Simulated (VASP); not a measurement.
The system is KCl.

```
K Cl
1.0
     0.00000    3.16731    3.16731
     3.16731    0.00000    3.16731
     3.16731    3.16731    0.00000
K Cl
1 1
Direct
  0.00000 0.00000 0.00000
  0.50000 0.50000 0.50000
```

```yaml
Program: VASP 6.6.1
Task: relaxation of cell and atoms
Functional: LDA
Potentials_or_basis: VASP PAW LDA potentials, release 64 (K_sv, Cl)
Cutoff: 690 eV
k_mesh: 8 × 8 × 8
Occupations: gaussian, width 0.03 eV
Spin: no spin polarisation
```

At the start: pressure -2.1 GPa; volume 31.77 Å³/atom.

Task: Where does the relaxation end?

Result: Over 20 steps the energy falls by 26.9 meV/atom and the volume is 28.20 Å³/atom (-11.3 %); space group Fm-3m (No. 225, to 0.1 Å) before and after.

Step by step:
```
step  energy change (eV)  largest force (eV/Å)  pressure (GPa)  volume (Å³)
   1              0.0000                0.0000           -2.14        63.55
   2             -0.0408                0.0000           -1.21        59.72
   3             -0.0539                0.0000           -0.14        56.72
   4             -0.0541                0.0000            0.02        56.35
   5             -0.0540                0.0000           -0.04        56.48
   6             -0.0540                0.0000           -0.04        56.48
   7             -0.0540                0.0000           -0.04        56.48
   8             -0.0540                0.0000           -0.04        56.48
   9             -0.0540                0.0000           -0.04        56.48
  10             -0.0540                0.0000           -0.04        56.48
  11             -0.0540                0.0000           -0.04        56.48
  12             -0.0540                0.0000           -0.04        56.48
  13             -0.0540                0.0000           -0.04        56.48
  14             -0.0540                0.0000           -0.04        56.47
  15             -0.0540                0.0000           -0.04        56.47
  16             -0.0541                0.0000           -0.04        56.46
  17             -0.0541                0.0000           -0.03        56.43
  18             -0.0541                0.0000            0.00        56.39
  19             -0.0538                0.0000            0.00        56.39
  20             -0.0538                0.0000            0.00        56.39
```

Final structure:
```cif
data_structure
_symmetry_space_group_name_H-M 'P 1'
_symmetry_Int_Tables_number 1
_cell_length_a 4.3043
_cell_length_b 4.3043
_cell_length_c 4.3043
_cell_angle_alpha 60.000
_cell_angle_beta 60.000
_cell_angle_gamma 60.000
_cell_volume 56.39
loop_
_atom_site_label
_atom_site_type_symbol
_atom_site_fract_x
_atom_site_fract_y
_atom_site_fract_z
_atom_site_occupancy
K1 K 0.00000 0.00000 0.00000 1
Cl1 Cl 0.50000 0.50000 0.50000 1
```

Cost: the LDA cell relaxation behind this (2 atoms in its input) took 3.3 min of wall time on one MPI rank of Intel Xeon 6975P-C (Granite Rapids). Launch command: `mpirun -np 1 vasp_std > vasp.out`. The host was shared with other jobs, which can slow a run.
